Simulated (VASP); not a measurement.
Here is a VASP 6.6.1 calculation.

File INCAR:

```
ALGO = Normal ; DIPOL = 0.5 0.5 0.500
EDIFF = 1E-6 ; ENCUT = 520
GGA_COMPAT = False ; IDIPOL = 3
ISIF = 2 ; ISMEAR = 0
LASPH = True ; LCHARG = False
LDIPOL = True ; LREAL = False
LWAVE = False ; NBANDS = 82
NELM = 120 ; NELMDL = -8
PREC = Accurate ; SIGMA = 0.03
```

KPOINTS

```
k-points
0
Gamma
  7 4 1
```

The input POSCAR:

```
SiO2
1.0
    2.6522278420      0.0000000000      0.0000000000
    0.0000000000      4.1621103588      0.0000000000
    0.0000000000      0.0000000000     30.1823645425
O Si
16 8
Direct
    0.0000000000      0.3563044441      0.2293347505
    0.0000000000      0.7158656290      0.2838226298
    0.5000000000      0.1975672103      0.3017125937
    0.5000000000      0.7999721968      0.3543618618
    0.0000000000      0.2994130530      0.3699447400
    0.0000000000      0.6886497743      0.4233771592
    0.5000000000      0.1886144757      0.4387804295
    0.5000000000      0.7999933497      0.4923261539
    0.0000000000      0.2999933056      0.5076738275
    0.0000000000      0.6886145899      0.5612195409
    0.5000000000      0.1886499070      0.5766228133
    0.5000000000      0.7994132272      0.6300552145
    0.0000000000      0.2999722857      0.6456381042
    0.0000000000      0.6975675916      0.6982873816
    0.5000000000      0.2158659071      0.7161773184
    0.5000000000      0.8563049470      0.7706653471
    0.5000000000      0.4720383392      0.2592341407
    0.0000000000     -0.0067206199      0.3276473915
    0.5000000000      0.4939521858      0.3966807109
    0.0000000000     -0.0056512667      0.4655647319
    0.5000000000      0.4943487135      0.5344353075
    0.0000000000     -0.0060475734      0.6033193202
    0.5000000000      0.4932795714      0.6723526296
    0.0000000000     -0.0279612439      0.7407659016
```

Potentials or basis: VASP PAW LDA potentials, release 64 (O, Si).

Run with:

```console
$ cat potpaw_LDA.64/O/POTCAR potpaw_LDA.64/Si/POTCAR > POTCAR
$ mpirun -np 1 vasp_std > vasp.out
```

(1) Predict the band gap on the k mesh.

(2) Predict the largest force.

Answers

(1) 4.83 eV.

(2) 0.101 eV/Å.

The LDA single point behind this (24 atoms in its input) took 16 min (wall time) on one MPI rank of virtual AMD Turin. The host was shared with other jobs.
